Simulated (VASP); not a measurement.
Runs of VASP 6.6.1 on V. The structure is that of space group P6/mmm (No. 191), or close to it. The cells are those of the table. This isn't the form of V at room conditions, which is bcc.

| task | spin | cell | k mesh | cutoff (eV) | gap on the mesh (eV) | pressure (GPa) | moment (μB) |
| --- | --- | --- | --- | --- | --- | --- | --- |
| single point | off | a = 4.403, b = 4.403, c = 2.347 Å, angles 90.0, 90.0, 120.0°, 3 atoms | 12 × 12 × 18 | 520 | none | 0.4 | - |
| single point | collinear, ferromagnetic start | a = 4.378, b = 4.378, c = 2.714 Å, angles 90.0, 90.0, 120.0°, 3 atoms | 6 × 6 × 6 | 520 | none | -18.0 | 0.80 |
| single point | collinear, ferromagnetic start | a = 4.403, b = 4.403, c = 2.344 Å, angles 90.0, 90.0, 120.0°, 3 atoms | 6 × 6 × 8 | 520 | none | (b) | (a) |
| relaxation of cell and atoms | off | relaxed from a = 4.403, b = 4.403, c = 2.344 Å, angles 90.0, 90.0, 120.0°, 3 atoms | 12 × 12 × 18 | 600 | none | 0.0 | - |

Alike in all rows: level PBEsol; potentials or basis VASP PAW PBE potentials, release 64 (V_sv); smearing gaussian 0.1 eV.

Problem. Estimate the missing entries.

Solution. (a) 0.00; (b) 0.3.

Caveats: some runs use coarse meshes; the PAW data sets were made with another functional, which shifts forces and pressure a little.

A gap of «none» marks levels without a gap at the run's occupations.

Wall times with 3 atoms in the input: PBEsol single point (3 runs), 30 to 72 s each; PBEsol cell relaxation, 3.4 min. They ran on one MPI rank of Intel Xeon 6975P-C (Granite Rapids). Launch command: `mpirun -np 1 vasp_std > vasp.out`. This isn't a like-for-like benchmark. The hosts were shared with other jobs, which can slow a run.
